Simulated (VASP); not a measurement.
# Ba2F3 (R-3c) in VASP: a series of runs

The runs below take Ba2F3 through relaxation of cell and atoms, single point, with PBE.

All numbers are computed with VASP 6.6.1; they aren't measurements. Logs are shortened: lines on timing, memory, paths and dates and some standing lists are left out, and cuts for length are marked.

### Step 1. The cell of the first run

It takes space group R-3c (No. 167, trigonal). The conventional cell has a = 6.517 Å, b = 6.517 Å, c = 17.794 Å, α = 90.00°, β = 90.00°, γ = 120.00°. Within 3.4 Å of Ba (site symmetry 3) lie 6 F at 2.54 to 2.70 Å. Within 4.0 Å of F (site symmetry 2) lie 4 Ba at 2.54 to 2.70 Å and 12 F at 3.46 to 3.92 Å.

### Step 2. Relaxation of cell and atoms, PBE

File INCAR:

```
  ALGO = Normal
  EDIFF = 1E-6
  EDIFFG = -0.04
  ENCUT = 600
  GGA = PE
  IBRION = 2
  ISIF = 3
  ISMEAR = 0
  LASPH = T
  LCHARG = F
  LREAL = F
  LWAVE = F
  NELM = 100
  NSW = 90
  PREC = Accurate
  SIGMA = 0.1
```

File KPOINTS:

```
k-points
0
Gamma
  3 3 3
```

File POSCAR:

```
Ba2F3
1.0
    3.2586475241      1.8813810252      5.9312278468
   -3.2586475241      1.8813810252      5.9312278468
    0.0000000000     -3.7627620505      5.9312278468
Ba F
4 6
Direct
    0.8521800000      0.8521800000      0.8521800000
    0.6478200000      0.6478200000      0.6478200000
    0.1478200000      0.1478200000      0.1478200000
    0.3521800000      0.3521800000      0.3521800000
    0.0562500000      0.4437500000      0.7500000000
    0.7500000000      0.0562500000      0.4437500000
    0.4437500000      0.7500000000      0.0562500000
    0.9437500000      0.5562500000      0.2500000000
    0.2500000000      0.9437500000      0.5562500000
    0.5562500000      0.2500000000      0.9437500000
```

Potentials or basis: VASP PAW PBE potentials, release 64 (Ba_sv, F).

The run is started by

```bash
cat potpaw_PBE.64/Ba_sv/POTCAR potpaw_PBE.64/F/POTCAR > POTCAR
mpirun -np 1 vasp_std > vasp.out
```

OUTCAR:

```text
EDIFF = 1E-6
   EDIFFG = -0.04
   ENCUT = 600
   GGA = PE
   IBRION = 2
   ISIF = 3
   ISMEAR = 0
   LASPH = T
   LREAL = F
   NELM = 100
   NSW = 90
   PREC = Accurate

 ion  position               nearest neighbor table
   1  0.852  0.852  0.852-   9 2.54  10 2.54   8 2.54   7 2.70   5 2.70   6 2.70   2 3.64   3 3.82
                             3 3.82   3 3.82   2 4.41   2 4.41   2 4.41
   2  0.648  0.648  0.648-  10 2.54   9 2.54   8 2.54   6 2.70   5 2.70   7 2.70   1 3.64   4 3.82
                             4 3.82   4 3.82   1 4.41   1 4.41   1 4.41
   3  0.148  0.148  0.148-   6 2.54   7 2.54   5 2.54  10 2.70   8 2.70   9 2.70   4 3.64   1 3.82
                             1 3.82   1 3.82   4 4.41   4 4.41   4 4.41
   4  0.352  0.352  0.352-   7 2.54   6 2.54   5 2.54   9 2.70   8 2.70  10 2.70   3 3.64   2 3.82
                             2 3.82   2 3.82   3 4.41   3 4.41   3 4.41
   5  0.056  0.444  0.750-   3 2.54   4 2.54   1 2.70   2 2.70
   6  0.750  0.056  0.444-   3 2.54   4 2.54   2 2.70   1 2.70
   7  0.444  0.750  0.056-   4 2.54   3 2.54   1 2.70   2 2.70
   8  0.944  0.556  0.250-   1 2.54   2 2.54   3 2.70   4 2.70
   9  0.250  0.944  0.556-   1 2.54   2 2.54   4 2.70   3 2.70
  10  0.556  0.250  0.944-   2 2.54   1 2.54   3 2.70   4 2.70

  LATTYP: Found a trigonal (rhomboedric) cell.
 ALAT       =     7.0240901204
 COS(alpha) =     0.5695481095

  Lattice vectors:

 A1 = (   3.2586475241,   1.8813810252,   5.9312278468)
 A2 = (  -3.2586475241,   1.8813810252,   5.9312278468)
 A3 = (   0.0000000000,  -3.7627620505,   5.9312278468)

Analysis of symmetry for initial positions (statically):
=====================================================================
 Subroutine PRICEL returns:
 Original cell was already a primitive cell.

 Routine SETGRP: Setting up the symmetry group for a
 trigonal (rhombohedral) supercell.

 Subroutine GETGRP returns: Found 12 space group operations
 (whereof  6 operations were pure point group operations)
 out of a pool of 12 trial point group operations.

The static configuration has the point symmetry S_6 .
 The point group associated with its full space group is D_3d.

Analysis of symmetry for dynamics (positions and initial velocities):
=====================================================================
 Subroutine PRICEL returns:
 Original cell was already a primitive cell.

 Routine SETGRP: Setting up the symmetry group for a
 trigonal (rhombohedral) supercell.

 Subroutine GETGRP returns: Found 12 space group operations
 (whereof  6 operations were pure point group operations)
 out of a pool of 12 trial point group operations.

The dynamic configuration has the point symmetry S_6 .
 The point group associated with its full space group is D_3d.

 Subroutine INISYM returns: Found 12 space group operations
 (whereof  6 operations are pure point group operations),
 and found     1 'primitive' translations

----------------------------------------------------------------------------------------

                                     Primitive cell

  volume of cell :     218.1775

  direct lattice vectors                    reciprocal lattice vectors
     3.258647524  1.881381025  5.931227847     0.153437890  0.088587407  0.056199718
    -3.258647524  1.881381025  5.931227847    -0.153437890  0.088587407  0.056199718
     0.000000000 -3.762762051  5.931227847     0.000000000 -0.177174814  0.056199718

  length of vectors
     7.024090120  7.024090120  7.024090120     0.185874482  0.185874482  0.185874482

  position of ions in fractional coordinates (direct lattice)
     0.852180000  0.852180000  0.852180000
     0.647820000  0.647820000  0.647820000
     0.147820000  0.147820000  0.147820000
     0.352180000  0.352180000  0.352180000
     0.056250000  0.443750000  0.750000000
     0.750000000  0.056250000  0.443750000
     0.443750000  0.750000000  0.056250000
     0.943750000  0.556250000  0.250000000
     0.250000000  0.943750000  0.556250000
     0.556250000  0.250000000  0.943750000

  ion indices of the primitive-cell ions
   primitive index   ion index
                 1           1
                 2           2
                 3           3
                 4           4
                 5           5
                 6           6
                 7           7
                 8           8
                 9           9
                10          10

----------------------------------------------------------------------------------------

 KPOINTS: k-points

Automatic generation of k-mesh.
 Grid dimensions read from file:
 generate k-points for:    3    3    3

 Generating k-lattice:

  Cartesian coordinates                     Fractional coordinates (reciprocal lattice)
     0.051145963  0.029529136  0.018733239     0.333333333  0.000000000  0.000000000
    -0.051145963  0.029529136  0.018733239     0.000000000  0.333333333  0.000000000
     0.000000000 -0.059058271  0.018733239     0.000000000  0.000000000  0.333333333

  Length of vectors
     0.061958161  0.061958161  0.061958161

  Shift w.r.t. Gamma in fractional coordinates (k-lattice)
     0.000000000  0.000000000  0.000000000

 Subroutine IBZKPT returns following result:
 ===========================================

 Found      6 irreducible k-points:

 Following reciprocal coordinates:
            Coordinates               Weight
  0.000000  0.000000  0.000000      1.000000
  0.333333  0.000000 -0.000000      6.000000
  0.333333  0.333333 -0.000000      6.000000
 -0.333333  0.333333  0.000000      6.000000
  0.333333  0.333333  0.333333      2.000000
 -0.333333  0.333333  0.333333      6.000000
   k-points           NKPTS =      6   k-points in BZ     NKDIM =      6   number of bands    NBANDS=     49
   number of dos      NEDOS =    301   number of ions     NIONS =     10
   total plane-waves  NPLWV = 175616
   dimension x,y,z NGX =    56 NGY =   56 NGZ =   56
   dimension x,y,z NGXF=   112 NGYF=  112 NGZF=  112
   ions per type =               4   6
   NGX,Y,Z   is equivalent  to a cutoff of  13.25, 13.25, 13.25 a.u.
   NGXF,Y,Z  is equivalent  to a cutoff of  26.51, 26.51, 26.51 a.u.
 SYSTEM =  unknown system
   PREC   = accura    normal or accurate (medium, high low for compatibility)
   ISTART =      0    job   : 0-new  1-cont  2-samecut
   ICHARG =      2    charge: 1-file 2-atom 10-const
   ISPIN  =      1    spin polarized calculation?
   LNONCOLLINEAR =      F non collinear calculations
   LSORBIT =      F    spin-orbit coupling
   LASPH  =      T    aspherical Exc in radial PAW
   ENCUT  =  600.0 eV  44.10 Ry    6.64 a.u.  14.03 14.03 14.03*2*pi/ulx,y,z
   NELM   =    100;   NELMIN=  2; NELMDL= -5     # of ELM steps
   EDIFF  = 0.1E-05   stopping-criterion for ELM
   LREAL  =      F    real-space projection
   EDIFFG = -.4E-01   stopping-criterion for IOM
   NSW    =     90    number of steps for IOM
   IBRION =      2    ionic relax: 0-MD 1-quasi-New 2-CG
   NFREE  =      1    steps in history (QN), initial steepest desc. (CG)
   ISIF   =      3    stress and relaxation
   ISYM   =      2    0-nonsym 1-usesym 2-fastsym
   POTIM  = 0.5000    time-step for ionic-motion
   TEBEG  =    0.0;   TEEND  =   0.0 temperature during run
   PSTRESS=    0.0 pullay stress
   NELECT =      82.0000    total number of electrons
   NUPDOWN=      -1.0000    fix difference up-down
   EMIN   =  10.00;   EMAX   =-10.00  energy-range for DOS
   EFERMI =   0.00;   METHOD = LEGACY
   ISMEAR =     0;   SIGMA  =   0.10  broadening in eV -4-tet -1-fermi 0-gaus
   EFERMI_NEDOS =   21; number of points for ismear=-14 and -15
   IALGO  =     38    algorithm
   IMIX   =      4    mixing-type and parameters
     AMIX     =   0.40;   BMIX     =  1.00
     AMIX_MAG =   1.60;   BMIX_MAG =  1.00
  volume/ion in A,a.u.               =      21.82       147.23
  Fermi-wavevector in a.u.,A,eV,Ry     =   1.181434  2.232586 18.990824  1.395786
  Thomas-Fermi vector in A             =   2.317707
   LORBIT       =      0    0 simple, 1 ext, 2 COOP (PROOUT), +10 PAW based schemes
   GGA     = PE    functional components
   LHFCALC =     F    Hartree Fock is set to
   AEXX    =    0.0000 exact exchange contribution
   IVDW    =     0    specifies the selected vdW correction
   LEPSILON=     F    determine dielectric tensor
   LRPA    =     F    only Hartree local field effects (RPA)
 conjugate gradient relaxation of ions
 non-spin polarized calculation
 Gauss-broadening in eV      SIGMA  =   0.10
  energy-cutoff  :      600.00
  volume of cell :      218.18
 maximum number of plane-waves:      7313
   NGX = 29   NGY = 29   NGZ = 29

--------------------------------------- Ionic step        1  -------------------------------------------

 number of electron      81.9999996 magnetization

 Free energy of the ion-electron system (eV)
  ---------------------------------------------------
  ext. energy  EPLUGINS =         0.00000000
  ---------------------------------------------------
  free energy    TOTEN  =       -49.26767134 eV

  energy without entropy =      -49.22228483  energy(sigma->0) =      -49.24497809

------------------------ aborting loop because EDIFF is reached ----------------------------------------

  FORCE on cell =-STRESS in cart. coord.  units (eV):
  Direction    XX          YY          ZZ          XY          YZ          ZX
  --------------------------------------------------------------------------------------
  -------------------------------------------------------------------------------------
  Total       12.8863209     12.8863209     10.5404901      0.0000000     -0.0000000      0.0000000
  in kB       94.6301483     94.6301483     77.4036393      0.0000000     -0.0000000      0.0000000
  external PRESSURE =      88.8879786 kB  Pullay stress =       0.0000000 kB
[... 113 lines left out ...]
  FREE ENERGIE OF THE ION-ELECTRON SYSTEM (eV)
  ---------------------------------------------------
  free  energy   TOTEN  =       -50.3224439932 eV

  energy  without entropy=      -50.2827229800  energy(sigma->0) =      -50.30258349

[... ionic steps 4 to 8 ...]

--------------------------------------- Ionic step        9  -------------------------------------------

 number of electron      81.9999996 magnetization

------------------------ aborting loop because EDIFF is reached ----------------------------------------

  FORCE on cell =-STRESS in cart. coord.  units (eV):
  Direction    XX          YY          ZZ          XY          YZ          ZX
  --------------------------------------------------------------------------------------
  -------------------------------------------------------------------------------------
  Total        0.1645059      0.1645059      0.4496933      0.0000000     -0.0000000      0.0000000
  in kB        1.0570507      1.0570507      2.8895536      0.0000000     -0.0000000      0.0000000
  external PRESSURE =       1.6678850 kB  Pullay stress =       0.0000000 kB
[... 73 lines left out ...]
  energy  without entropy=      -50.8334712291  energy(sigma->0) =      -50.85488297

--------------------------------------- Ionic step       11  -------------------------------------------

 number of electron      81.9999991 magnetization

 Free energy of the ion-electron system (eV)
  ---------------------------------------------------
  ext. energy  EPLUGINS =         0.00000000
  ---------------------------------------------------
  free energy    TOTEN  =       -50.87779843 eV

  energy without entropy =      -50.83496875  energy(sigma->0) =      -50.85638359

 E-fermi :   3.8883     XC(G=0):  -8.3133

 val. band max:        3.7383799464   @ k =  -0.3333   0.3333   0.0000
 cond. band min:       3.9117446279   @ k =  -0.3333   0.3333   0.3333
 fundamental gap:      0.1733646815
 Fermi energy:         3.8882892707

 k-point     1 :       0.0000    0.0000    0.0000
  band No.  band energies     occupation
      1     -26.1041      2.00000
      2     -25.9667      2.00000
      3     -25.9659      2.00000
      4     -25.9271      2.00000
      5     -21.6418      2.00000
      6     -21.6299      2.00000
[... 338 lines left out ...]
  FREE ENERGIE OF THE ION-ELECTRON SYSTEM (eV)
  ---------------------------------------------------
  free  energy   TOTEN  =       -50.8777984344 eV

  energy  without entropy=      -50.8349687499  energy(sigma->0) =      -50.85638359

 reached required accuracy - stopping structural energy minimisation
```

It took 20 min on 1 thread of AMD EPYC 7R43 (Zen 3), shared host; peak memory 0.44 GiB.

Results:

```
Free energy                           : -50.8778 eV
Relaxed volume                        : 25.13 Å³/atom
Relaxed cell                          : a = 7.107 Å, b = 7.107 Å, c = 7.107 Å, α = 59.56°, β = 59.56°, γ = 59.56°
Space group after relaxing (to 0.1 Å) : R-3c (No. 167)
Energy gained by relaxing             : 161.0 meV/atom
Ionic steps                           : 11
Pressure after relaxing               : -0.1 GPa
Largest force after relaxing          : 0.032 eV/Å
Band gap on the k mesh                : 0.01 eV
```

Forces in eV/Å, atoms in the order of the input:
```
Ba   0.000  0.000 -0.032
Ba   0.000  0.000  0.032
Ba   0.000  0.000  0.032
Ba   0.000  0.000 -0.032
F   -0.024  0.000  0.000
F    0.012 -0.021  0.000
F    0.012  0.021  0.000
F    0.024  0.000  0.000
F   -0.012  0.021  0.000
F   -0.012 -0.021  0.000
```

Stress tensor (GPa, compression positive):
```
-0.18  0.00  0.00
 0.00 -0.18  0.00
 0.00  0.00 -0.05
```

Step by step:
| step | energy change (eV) | largest force (eV/Å) | pressure (GPa) | volume (Å³) |
| --- | --- | --- | --- | --- |
| 1 | 0.0000 | 0.5221 | 8.89 | 218.18 |
| 2 | -1.0535 | 0.4525 | -0.12 | 258.66 |
| 3 | -1.0548 | 0.4485 | -0.35 | 260.34 |
| 4 | -1.1347 | 0.4009 | -0.36 | 259.96 |
| 5 | -1.3422 | 0.2981 | -0.44 | 258.78 |
| 6 | -1.5493 | 0.1587 | -0.78 | 256.32 |
| 7 | -1.5770 | 0.0644 | 1.19 | 243.01 |
| 8 | -1.5894 | 0.0923 | 0.43 | 247.57 |
| 9 | -1.6086 | 0.0279 | 0.17 | 249.34 |
| 10 | -1.6086 | 0.0239 | 0.13 | 249.47 |
| 11 | -1.6101 | 0.0318 | -0.13 | 251.31 |

Final structure:
```xyz
10
Lattice="3.5299 2.0380 5.8222 -3.5299 2.0380 5.8222 0.0000 -4.0760 5.8222" Properties=species:S:1:pos:R:3 pbc="T T T"
Ba    0.0000    0.0000   15.1107
Ba    0.0000    0.0000   11.0893
Ba    0.0000    0.0000    2.3560
Ba    0.0000    0.0000    6.3774
F    -1.6187   -2.0380    7.2778
F     2.5743   -0.3828    7.2778
F    -0.9556    2.4208    7.2778
F     1.6187    2.0380   10.1889
F    -2.5743    0.3828   10.1889
F     0.9556   -2.4208   10.1889
```

Caveat: the volume moved by over 15 % at a fixed basis, so the end points are rough; the smearing spreads over this small gap; spin-orbit coupling is left out, which moves the levels of the heavy elements. A k mesh can miss the band edges.

### Step 3. Single point, PBE

This run uses another cell than the first one, of 24.74 Å³/atom.

File INCAR:

```
SYSTEM = Ba2F3
  ALGO = Normal
  EDIFF = 1E-6
  ENCUT = 520
  GGA = PE
  ISIF = 2
  ISMEAR = 0
  LASPH = .TRUE.
  LCHARG = .TRUE.
  LELF = .TRUE.
  LREAL = .FALSE.
  LVHAR = .TRUE.
  LWAVE = .FALSE.
  NBANDS = 52
  NELM = 80
  PREC = Accurate
  SIGMA = 0.1
```

File KPOINTS:

```
k-points
0
G
  6 6 6
  0 0 0
```

File POSCAR:

```
Ba2F3
1.0
    3.4894054614      2.0146091825      5.8665750973
   -3.4894054614      2.0146091825      5.8665750973
    0.0000000000     -4.0292183649      5.8665750973
Ba F
4 6
Direct
    0.3641458982      0.3641458982      0.3641458982
    0.1358541018      0.1358541018      0.1358541018
    0.6358541018      0.6358541018      0.6358541018
    0.8641458982      0.8641458982      0.8641458982
    0.5174113857      0.9825886143      0.2500000000
    0.2500000000      0.5174113857      0.9825886143
    0.9825886143      0.2500000000      0.5174113857
    0.4825886143      0.0174113857      0.7500000000
    0.7500000000      0.4825886143      0.0174113857
    0.0174113857      0.7500000000      0.4825886143
```

Potentials or basis: VASP PAW PBE potentials, release 64 (Ba_sv, F).

The run is started by

```bash
cat potpaw_PBE.64/Ba_sv/POTCAR potpaw_PBE.64/F/POTCAR > POTCAR
mpirun -np 1 vasp_std > vasp.out
```

It took 14 min on 1 thread of AMD EPYC 7R43 (Zen 3), shared host; peak memory 0.54 GiB.

The run converged. Its results:

```
Free energy            : -50.8694 eV
Pressure               : 0.6 GPa
Largest force          : 0.058 eV/Å
Band gap on the k mesh : zero (bands 41 and 42 overlap by 0.18 eV)
```

Forces on the atoms (eV/Å):
```
Ba   0.000  0.000  0.058
Ba   0.000  0.000 -0.058
Ba   0.000  0.000 -0.058
Ba   0.000  0.000  0.058
F    0.010  0.000  0.000
F   -0.005  0.009  0.000
F   -0.005 -0.009  0.000
F   -0.010  0.000  0.000
F    0.005 -0.009  0.000
F    0.005  0.009  0.000
```

Stress tensor (GPa, compression positive):
```
0.69 0.00 0.00
0.00 0.69 0.00
0.00 0.00 0.57
```

Levels at points of the mesh, in eV from the Fermi level:
| k point | band 38 | band 39 | band 40 | band 41 | band 42 | band 43 | band 44 | band 45 |
| --- | --- | --- | --- | --- | --- | --- | --- | --- |
| (0.00, 0.00, 0.00) | -6.79 | -6.78 | -6.78 | -1.38 | 0.19 | 0.35 | 0.35 | 1.18 |
| (0.50, 0.00, 0.00) | -6.78 | -6.69 | -6.69 | -0.10 | -0.10 | 0.59 | 0.59 | 1.00 |
| (0.50, 0.50, 0.00) | -6.74 | -6.67 | -6.66 | 0.05 | 0.07 | 0.30 | 0.53 | 0.57 |
| (0.50, 0.50, 0.50) | -6.84 | -6.73 | -6.73 | 0.01 | 0.01 | 0.72 | 0.72 | 0.72 |

Caveat: spin-orbit coupling is left out, which moves the levels of the heavy elements.

The gap in the log of VASP goes by the Fermi energy; the results here count the filled bands.